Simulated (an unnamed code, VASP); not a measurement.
# KBr in VASP and in the unnamed code

File POSCAR:

```
KBr
1.0
    0.0000000000      3.6217500000      3.2925000000
    3.6217500000      0.0000000000      3.2925000000
    3.6217500000      3.6217500000      0.0000000000
K Br
1 1
Direct
    0.0000000000      0.0000000000      0.0000000000
    0.5000000000      0.5000000000      0.5000000000
```

File INCAR.step1:

```
SYSTEM = KBr
PREC = Accurate
ENCUT = 520
ISMEAR = 0
SIGMA = 0.05
LREAL = .FALSE.
LASPH = .TRUE.
NELM = 80
NBANDS = 15
GGA = PE
ALGO = Normal
EDIFF = 1E-4
LWAVE = .TRUE.
LCHARG = .FALSE.
```

INCAR.step2

```
SYSTEM = KBr
PREC = Accurate
ENCUT = 520
EDIFF = 1E-6
ISMEAR = 0
SIGMA = 0.05
LREAL = .FALSE.
LASPH = .TRUE.
NELM = 80
ALGO = Normal
ISIF = 2
LWAVE = .FALSE.
LCHARG = .TRUE.
METAGGA = R2SCAN
LMIXTAU = .TRUE.
LELF = .TRUE.
LVHAR = .TRUE.
NBANDS = 15
ISTART = 1
```

Contents of KPOINTS:

```
regular mesh
0
G
  6 6 6
  0 0 0
```

Input for the unnamed code:

```yaml
crystal:
  lattice:
    - [0.0, 3.62175, 3.2925]
    - [3.62175, 0.0, 3.2925]
    - [3.62175, 3.62175, 0.0]
  atoms:
    - { symbol: K, position: [0.0, 0.0, 0.0] }
    - { symbol: Br, position: [0.5, 0.5, 0.5] }
basis:
  ecutwfc: 500
kpoints:
  mp_grid: { grid: [6, 6, 6] }
hamiltonian:
  xc: r2scan
scf:
  occupations: { method: gaussian, width: 0.05 }
output:
  forces: true
  stress: true
  eigenvalues: true
  write_density: true
  write_potential: true
  elf: true
  volumetric_format: npy
```

Change from the starting cell: strain +0.1000 x Voigt [1, 1, 0, 0, 0, 0], atoms carried along.

Alike in both runs: task single point; functional r2SCAN; k mesh 6 × 6 × 6; occupations gaussian, width 0.05 eV; no spin polarisation.

|  | VASP | unnamed code |
| --- | --- | --- |
| version | VASP 6.6.1 | unnamed code |
| potentials or method | VASP PAW PBE potentials, release 64 (K_sv, Br) | scalar-relativistic, plane waves, PAW |
| plane-wave cutoff (eV) | 520 | 500 |
| valence electrons in the cell | 16 | 16 |

```csv
,VASP,unnamed code,unnamed code less VASP
gap on the k mesh at the Fermi level (eV),4.61,4.61,-0.001
least direct gap on the mesh (eV),4.61,4.61,-0.001
pressure (GPa),-1.6,-1.6,+0.01
"traceless stress, the component that is largest in VASP (GPa)",0.95,0.94,-0.009
```

VASP's potentials were made for PBE, not for r2SCAN. The functional is the same, so the differences come from potentials, cutoffs and numerics.

How long it took:

|  | VASP | unnamed code |
| --- | --- | --- |
| wall time | not given | 7.7 s |
| run on | 1 core | 1 thread |
| processor | AMD EPYC 9R45 (Zen 5) | Arm Neoverse V1 |
| launch command | `mpirun -np 1 vasp_std > vasp.out` | `dft run input.yaml --threads 1 --pin off --max-ram 2560MiB --backend cpu --events-out ev --progress --plain --runs-dir out` |

Each run was timed once on a host shared with other jobs, which can slow it. A time includes anything else that the run computed. The unnamed code was a development build. These times show the scale of the cost.
